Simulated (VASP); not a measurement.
# Si3N4 (I-43d) in VASP: notebook

The runs below take Si3N4 through single point, relaxation of the atoms, with r2SCAN.

All numbers are computed with VASP 6.6.1; they aren't measurements. Logs are shortened: lines on timing, memory, paths and dates and some standing lists are left out, and cuts for length are marked.

## (1) The cell of the first run

It takes space group I-43d (No. 220, cubic). Conventional cell: a = 6.650 Å, b = 6.650 Å, c = 6.650 Å, α = 90.00°, β = 90.00°, γ = 90.00°. Si (site symmetry -4) has 4 N at 1.80 Å within 2.4 Å. Within 2.4 Å of N (site symmetry 3) lie 3 Si at 1.80 Å.

## (2) Single point, r2SCAN (10.50 Å³/atom)

Contents of POSCAR:

```
Si3N4
1.0
   -3.3251849315      3.3251849315      3.3251849315
    3.3251849315     -3.3251849315      3.3251849315
    3.3251849315      3.3251849315     -3.3251849315
Si N
6 8
Direct
    0.2500000000      0.1250000000      0.8750000000
    0.8750000000      0.2500000000      0.1250000000
    0.7500000000      0.3750000000      0.6250000000
    0.6250000000      0.7500000000      0.3750000000
    0.1250000000      0.8750000000      0.2500000000
    0.3750000000      0.6250000000      0.7500000000
    0.5680384648      0.5680384648      0.5680384648
    0.4319615352      0.5000000000      0.0000000000
    0.5000000000      0.0000000000      0.9319615352
    0.0000000000      0.4319615352      0.5000000000
    0.9319615352      0.5000000000      0.0000000000
    0.0680384648      0.0680384648      0.0680384648
    0.0000000000      0.9319615352      0.5000000000
    0.5000000000      0.0000000000      0.4319615352
```

Contents of INCAR.step1:

```
  PREC = Accurate
  ENCUT = 520
  ISMEAR = 0
  SIGMA = 0.02
  LREAL = False
  LASPH = True
  NELM = 60
  NBANDS = 45
  GGA = PE
  ALGO = Normal
  EDIFF = 1E-4
  LWAVE = True
  LCHARG = False
```

Contents of INCAR.step2:

```
  PREC = Accurate
  ENCUT = 520
  EDIFF = 1E-7
  ISMEAR = 0
  SIGMA = 0.02
  LREAL = False
  LASPH = True
  NELM = 60
  ALGO = Normal
  ISIF = 2
  LWAVE = False
  LCHARG = False
  METAGGA = R2SCAN
  LMIXTAU = True
  NBANDS = 45
  ISTART = 1
```

Contents of KPOINTS:

```
Automatic mesh
0
Gamma
  6 6 6
```

Potentials or basis: VASP PAW PBE potentials, release 64 (Si, N).

Launch:

```bash
> cat potpaw_PBE.64/Si/POTCAR potpaw_PBE.64/N/POTCAR > POTCAR
> cp INCAR.step1 INCAR
> mpirun -np 1 vasp_std > vasp.out
> cp INCAR.step2 INCAR
> mpirun -np 1 vasp_std > vasp.out
```

OUTCAR:

```text
PREC = Accurate
   ENCUT = 520
   EDIFF = 1E-7
   ISMEAR = 0
   LREAL = False
   LASPH = True
   NELM = 60
   ISIF = 2
   METAGGA = R2SCAN
   ISTART = 1

 ion  position               nearest neighbor table
   1  0.250  0.125  0.875-   8 1.80  12 1.80   9 1.80  13 1.80   6 3.11   2 3.11   4 3.11   2 3.11
                             5 3.11   5 3.11   6 3.11   4 3.11
   2  0.875  0.250  0.125-  11 1.80  10 1.80  12 1.80   9 1.80   5 3.11   5 3.11   6 3.11   1 3.11
                             3 3.11   3 3.11   1 3.11   6 3.11
   3  0.750  0.375  0.625-  10 1.80   7 1.80  11 1.80  14 1.80   6 3.11   6 3.11   5 3.11   2 3.11
                             4 3.11   2 3.11   4 3.11   5 3.11
   4  0.625  0.750  0.375-   7 1.80  13 1.80   8 1.80  14 1.80   6 3.11   1 3.11   3 3.11   3 3.11
                             5 3.11   6 3.11   1 3.11   5 3.11
   5  0.125  0.875  0.250-  11 1.80  12 1.80  13 1.80  14 1.80   4 3.11   3 3.11   1 3.11   1 3.11
                             2 3.11   2 3.11   3 3.11   4 3.11
   6  0.375  0.625  0.750-   7 1.80   8 1.80   9 1.80  10 1.80   4 3.11   2 3.11   4 3.11   1 3.11
                             3 3.11   1 3.11   3 3.11   2 3.11
   7  0.568  0.568  0.568-   4 1.80   3 1.80   6 1.80
   8  0.432  0.500  0.000-   1 1.80   4 1.80   6 1.80
   9  0.500  0.000  0.932-   1 1.80   6 1.80   2 1.80
  10  0.000  0.432  0.500-   3 1.80   2 1.80   6 1.80
  11  0.932  0.500  0.000-   2 1.80   3 1.80   5 1.80
  12  0.068  0.068  0.068-   1 1.80   2 1.80   5 1.80
  13  0.000  0.932  0.500-   4 1.80   1 1.80   5 1.80
  14  0.500  0.000  0.432-   4 1.80   5 1.80   3 1.80

  LATTYP: Found a body centered cubic cell.
 ALAT       =     6.6503698630

  Lattice vectors:

 A1 = (  -3.3251849315,   3.3251849315,   3.3251849315)
 A2 = (   3.3251849315,  -3.3251849315,   3.3251849315)
 A3 = (   3.3251849315,   3.3251849315,  -3.3251849315)

Analysis of symmetry for initial positions (statically):
=====================================================================
 Subroutine PRICEL returns:
 Original cell was already a primitive cell.

 Routine SETGRP: Setting up the symmetry group for a
 body centered cubic supercell.

 Subroutine GETGRP returns: Found 24 space group operations
 (whereof  3 operations were pure point group operations)
 out of a pool of 48 trial point group operations.

The static configuration has the point symmetry C_3 .
 The point group associated with its full space group is T_d .

Analysis of symmetry for dynamics (positions and initial velocities):
=====================================================================
 Subroutine PRICEL returns:
 Original cell was already a primitive cell.

 Routine SETGRP: Setting up the symmetry group for a
 body centered cubic supercell.

 Subroutine GETGRP returns: Found 24 space group operations
 (whereof  3 operations were pure point group operations)
 out of a pool of 48 trial point group operations.

The dynamic configuration has the point symmetry C_3 .
 The point group associated with its full space group is T_d .

 Subroutine INISYM returns: Found 24 space group operations
 (whereof  3 operations are pure point group operations),
 and found     1 'primitive' translations

----------------------------------------------------------------------------------------

                                     Primitive cell

  volume of cell :     147.0643

  direct lattice vectors                    reciprocal lattice vectors
    -3.325184931  3.325184931  3.325184931     0.000000000  0.150367577  0.150367577
     3.325184931 -3.325184931  3.325184931     0.150367577  0.000000000  0.150367577
     3.325184931  3.325184931 -3.325184931     0.150367577  0.150367577  0.000000000

  length of vectors
     5.759389246  5.759389246  5.759389246     0.212651866  0.212651866  0.212651866

  position of ions in fractional coordinates (direct lattice)
     0.250000000  0.125000000  0.875000000
     0.875000000  0.250000000  0.125000000
     0.750000000  0.375000000  0.625000000
     0.625000000  0.750000000  0.375000000
     0.125000000  0.875000000  0.250000000
     0.375000000  0.625000000  0.750000000
     0.568038465  0.568038465  0.568038465
     0.431961535  0.500000000  0.000000000
     0.500000000  0.000000000  0.931961535
     0.000000000  0.431961535  0.500000000
     0.931961535  0.500000000  0.000000000
     0.068038465  0.068038465  0.068038465
[... 34 lines left out ...]

  Length of vectors
     0.035441978  0.035441978  0.035441978

  Shift w.r.t. Gamma in fractional coordinates (k-lattice)
     0.000000000  0.000000000  0.000000000

 Subroutine IBZKPT returns following result:
 ===========================================

 Found     16 irreducible k-points:

 Following reciprocal coordinates:
            Coordinates               Weight
  0.000000  0.000000  0.000000      1.000000
  0.166667  0.000000  0.000000     12.000000
  0.333333  0.000000  0.000000     12.000000
  0.500000  0.000000  0.000000      6.000000
  0.166667  0.166667  0.000000     24.000000
  0.333333  0.166667 -0.000000     48.000000
[... 8 lines left out ...]
  0.500000  0.500000  0.333333     12.000000
  0.500000  0.500000  0.500000      1.000000
   k-points           NKPTS =     16   k-points in BZ     NKDIM =     16   number of bands    NBANDS=     45
   number of dos      NEDOS =    301   number of ions     NIONS =     14
   total plane-waves  NPLWV = 110592
   dimension x,y,z NGX =    48 NGY =   48 NGZ =   48
   dimension x,y,z NGXF=    96 NGYF=   96 NGZF=   96
   ions per type =               6   8
   NGX,Y,Z   is equivalent  to a cutoff of  13.86, 13.86, 13.86 a.u.
   NGXF,Y,Z  is equivalent  to a cutoff of  27.71, 27.71, 27.71 a.u.
 SYSTEM =  unknown system
   PREC   = accura    normal or accurate (medium, high low for compatibility)
   ISTART =      1    job   : 0-new  1-cont  2-samecut
   ICHARG =      0    charge: 1-file 2-atom 10-const
   ISPIN  =      1    spin polarized calculation?
   LNONCOLLINEAR =      F non collinear calculations
   LSORBIT =      F    spin-orbit coupling
   LASPH  =      T    aspherical Exc in radial PAW
   ENCUT  =  520.0 eV  38.22 Ry    6.18 a.u.  10.71 10.71 10.71*2*pi/ulx,y,z
   NELM   =     60;   NELMIN=  2; NELMDL=  0     # of ELM steps
   EDIFF  = 0.1E-06   stopping-criterion for ELM
   LREAL  =      F    real-space projection
   EDIFFG = 0.1E-05   stopping-criterion for IOM
   NSW    =      0    number of steps for IOM
   IBRION =     -1    ionic relax: 0-MD 1-quasi-New 2-CG
   NFREE  =      0    steps in history (QN), initial steepest desc. (CG)
   ISIF   =      2    stress and relaxation
   ISYM   =      2    0-nonsym 1-usesym 2-fastsym
   POTIM  = 0.5000    time-step for ionic-motion
   TEBEG  =    0.0;   TEEND  =   0.0 temperature during run
   PSTRESS=    0.0 pullay stress
   NELECT =      64.0000    total number of electrons
   NUPDOWN=      -1.0000    fix difference up-down
   EMIN   =  10.00;   EMAX   =-10.00  energy-range for DOS
   EFERMI =   0.00;   METHOD = LEGACY
   ISMEAR =     0;   SIGMA  =   0.02  broadening in eV -4-tet -1-fermi 0-gaus
   EFERMI_NEDOS =   21; number of points for ismear=-14 and -15
   IALGO  =     38    algorithm
   IMIX   =      4    mixing-type and parameters
     AMIX     =   0.40;   BMIX     =  1.00
     AMIX_MAG =   1.60;   BMIX_MAG =  1.00
  volume/ion in A,a.u.               =      10.50        70.89
  Fermi-wavevector in a.u.,A,eV,Ry     =   1.240602  2.344397 20.940624  1.539092
  Thomas-Fermi vector in A             =   2.375035
   LORBIT       =      0    0 simple, 1 ext, 2 COOP (PROOUT), +10 PAW based schemes
   METAGGA = R2SCAN    functional components
   LHFCALC =     F    Hartree Fock is set to
   AEXX    =    0.0000 exact exchange contribution
   IVDW    =     0    specifies the selected vdW correction
   LEPSILON=     F    determine dielectric tensor
   LRPA    =     F    only Hartree local field effects (RPA)
 non-spin polarized calculation
 Gauss-broadening in eV      SIGMA  =   0.02
  energy-cutoff  :      520.00
  volume of cell :      147.06
 maximum number of plane-waves:      3997
 NGX is ok and might be reduce to    48

 number of electron      63.9999998 magnetization

 Free energy of the ion-electron system (eV)
  ---------------------------------------------------
  ext. energy  EPLUGINS =         0.00000000
  ---------------------------------------------------
  free energy    TOTEN  =      -141.79641326 eV

  energy without entropy =     -141.79641326  energy(sigma->0) =     -141.79641326

 E-fermi :   6.7296     XC(G=0): -11.5561

 val. band max:        6.5890863729   @ k =   0.3333   0.3333   0.0000
 cond. band min:      10.8862414094   @ k =   0.0000   0.0000   0.0000
 fundamental gap:      4.2971550365
 Fermi energy:         6.7295800324

 k-point     1 :       0.0000    0.0000    0.0000
  band No.  band energies     occupation
      1     -11.8491      2.00000
      2      -9.2528      2.00000
      3      -9.2528      2.00000
      4      -9.2528      2.00000
      5      -8.7690      2.00000
      6      -8.7690      2.00000
[... 741 lines left out ...]
     43      15.0523      0.00000
     44      15.0523      0.00000
 [bands above 44 left out]

------------------------ aborting loop because EDIFF is reached ----------------------------------------

  FORCE on cell =-STRESS in cart. coord.  units (eV):
  Direction    XX          YY          ZZ          XY          YZ          ZX
  --------------------------------------------------------------------------------------
  -------------------------------------------------------------------------------------
  Total      -20.1688734    -20.1688734    -20.1688734     -0.0000000      0.0000000      0.0000000
  in kB     -219.7277051   -219.7277051   -219.7277051     -0.0000000      0.0000000      0.0000000
  external PRESSURE =    -219.7277051 kB  Pullay stress =       0.0000000 kB

 VOLUME and BASIS-vectors are now :
 -----------------------------------------------------------------------------
  energy-cutoff  :      520.00
  volume of cell :      147.06
      direct lattice vectors                 reciprocal lattice vectors
    -3.325184931  3.325184931  3.325184931     0.000000000  0.150367577  0.150367577
     3.325184931 -3.325184931  3.325184931     0.150367577  0.000000000  0.150367577
     3.325184931  3.325184931 -3.325184931     0.150367577  0.150367577  0.000000000

 POSITION                                       TOTAL-FORCE (eV/Angst)
 -----------------------------------------------------------------------------------
      2.49389      3.32518     -1.66259         0.000000     -0.000000      0.000000
     -1.66259      2.49389      3.32518        -0.000000     -0.000000      0.000000
      0.83130      3.32518      1.66259        -0.000000     -0.000000      0.000000
      1.66259      0.83130      3.32518         0.000000     -0.000000      0.000000
      3.32518     -1.66259      2.49389         0.000000     -0.000000      0.000000
      3.32518      1.66259      0.83130        -0.000000     -0.000000      0.000000
      1.88883      1.88883      1.88883         0.000249      0.000249      0.000249
      0.22624     -0.22624      3.09894         0.000249     -0.000249     -0.000249
      1.43635      4.76154     -1.43635        -0.000249     -0.000249      0.000249
      3.09894      0.22624     -0.22624        -0.000249      0.000249     -0.000249
     -1.43635      1.43635      4.76154         0.000249     -0.000249     -0.000249
      0.22624      0.22624      0.22624         0.000249      0.000249      0.000249
      4.76154     -1.43635      1.43635        -0.000249      0.000249     -0.000249
     -0.22624      3.09894      0.22624        -0.000249     -0.000249      0.000249
 -----------------------------------------------------------------------------------
    total drift:                               -0.000003     -0.000003     -0.000003

  FREE ENERGIE OF THE ION-ELECTRON SYSTEM (eV)
  ---------------------------------------------------
  free  energy   TOTEN  =      -141.7964132635 eV

  energy  without entropy=     -141.7964132635  energy(sigma->0) =     -141.79641326
```

Run time: 9.2 min. Hardware: 1 thread of AMD EPYC 9755, shared host; peak memory 0.35 GiB.

What came out:

```yaml
Free_energy: -141.7964 eV
Pressure: -22.0 GPa
Band_gap_on_the_k_mesh: 4.30 eV (least direct gap 4.39 eV)
```

Levels at points of the mesh, in eV from the valence-band top:
| k point | band 28 | band 29 | band 30 | band 31 | band 32 | band 33 | band 34 | band 35 | band 36 | band 37 |
| --- | --- | --- | --- | --- | --- | --- | --- | --- | --- | --- |
| (0.00, 0.00, 0.00) | -1.84 | -0.16 | -0.16 | -0.16 | -0.09 | 4.30 | 4.77 | 4.77 | 4.77 | 5.21 |
| (0.50, 0.00, 0.00) | -1.87 | -1.20 | -1.20 | -0.02 | -0.02 | 5.29 | 5.29 | 5.90 | 5.90 | 6.53 |
| (0.50, 0.50, 0.50) | -1.75 | -1.75 | -1.75 | -1.15 | -1.15 | 5.71 | 5.71 | 5.71 | 5.71 | 5.71 |

Caveat: the cell stands under tension; the PAW data sets were made with another functional, which shifts forces and pressure a little. A k mesh can miss the band edges.

## (3) Relaxation of the atoms, r2SCAN (8.40 Å³/atom)

This run uses another cell than the first one, of 8.40 Å³/atom.

Contents of POSCAR:

```
Si3N4
1.0
   -3.0868282496      3.0868282496      3.0868282496
    3.0868282496     -3.0868282496      3.0868282496
    3.0868282496      3.0868282496     -3.0868282496
Si N
6 8
Direct
    0.2500000000      0.1250000000      0.8750000000
    0.8750000000      0.2500000000      0.1250000000
    0.7500000000      0.3750000000      0.6250000000
    0.6250000000      0.7500000000      0.3750000000
    0.1250000000      0.8750000000      0.2500000000
    0.3750000000      0.6250000000      0.7500000000
    0.5533757891      0.5533757891      0.5533757891
    0.4466242109      0.5000000000      0.0000000000
    0.5000000000      0.0000000000      0.9466242109
    0.0000000000      0.4466242109      0.5000000000
    0.9466242109      0.5000000000      0.0000000000
    0.0533757891      0.0533757891      0.0533757891
    0.0000000000      0.9466242109      0.5000000000
    0.5000000000      0.0000000000      0.4466242109
```

Contents of INCAR.step1:

```
SYSTEM = Si3N4
ALGO = Normal ; EDIFF = 1E-4
ENCUT = 520 ; GGA = PE
ISMEAR = 0 ; KPAR = 4
LASPH = .True. ; LCHARG = .False.
LREAL = .False. ; LWAVE = .True.
NELM = 100 ; PREC = Accurate
SIGMA = 0.02
```

Contents of INCAR.step2:

```
SYSTEM = Si3N4
ALGO = Normal ; EDIFF = 1E-7
EDIFFG = -0.01 ; ENCUT = 520
IBRION = 2 ; ISIF = 2
ISMEAR = 0 ; ISTART = 1
KPAR = 4 ; LASPH = .True.
LCHARG = .False. ; LMIXTAU = .True.
LREAL = .False. ; LWAVE = .False.
METAGGA = R2SCAN ; NELM = 100
NSW = 50 ; PREC = Accurate
SIGMA = 0.02
```

Contents of KPOINTS:

```
k-points
0
Gamma
  6 6 6
  0 0 0
```

Potentials or basis: VASP PAW PBE potentials, release 64 (Si, N).

Launch:

```bash
> cat potpaw_PBE.64/Si/POTCAR potpaw_PBE.64/N/POTCAR > POTCAR
> cp INCAR.step1 INCAR
> mpirun -np 4 vasp_std > vasp.out
> cp INCAR.step2 INCAR
> mpirun -np 4 vasp_std > vasp.out
```

It took 9.5 min on 4 MPI ranks of Oxide Virtual Turin-like, shared host; peak memory 0.26 GiB.

Results (log left out):

```
Free energy               : -140.7594 eV
Energy gained by relaxing : 0.9 meV/atom
Ionic steps               : 3
Pressure after relaxing   : 43.3 GPa
Band gap on the k mesh    : 4.90 eV (least direct gap 5.11 eV)
```

The path:
```csv
step,energy change (eV),largest force (eV/Å),pressure (GPa)
1,0.0000,0.1322,44.49
2,-0.0059,0.0984,44.19
3,-0.0131,0.0003,43.28
```

Final structure:
```
Si N
1.0
    -3.08683    3.08683    3.08683
     3.08683   -3.08683    3.08683
     3.08683    3.08683   -3.08683
Si N
6 8
Direct
  0.25000 0.12500 0.87500
  0.87500 0.25000 0.12500
  0.75000 0.37500 0.62500
  0.62500 0.75000 0.37500
  0.12500 0.87500 0.25000
  0.37500 0.62500 0.75000
  0.54871 0.54871 0.54871
  0.45129 0.50000 0.00000
  0.50000 0.00000 0.95129
  0.00000 0.45129 0.50000
  0.95129 0.50000 0.00000
  0.04871 0.04871 0.04871
  0.00000 0.95129 0.50000
  0.50000 0.00000 0.45129
```

Levels at points of the mesh, in eV from the valence-band top:
| k point | band 29 | band 30 | band 31 | band 32 | band 33 | band 34 | band 35 | band 36 |
| --- | --- | --- | --- | --- | --- | --- | --- | --- |
| (0.00, 0.00, 0.00) | -0.13 | -0.13 | -0.13 | 0.00 | 5.11 | 5.11 | 6.29 | 6.29 |
| (0.50, 0.00, 0.00) | -1.48 | -1.48 | -0.02 | -0.02 | 6.21 | 6.21 | 7.73 | 7.73 |
| (0.50, 0.50, 0.50) | -2.38 | -2.38 | -1.41 | -1.41 | 6.75 | 6.75 | 6.75 | 6.75 |

Caveat: the PAW data sets were made with another functional, which shifts forces and pressure a little. A k mesh can miss the band edges.
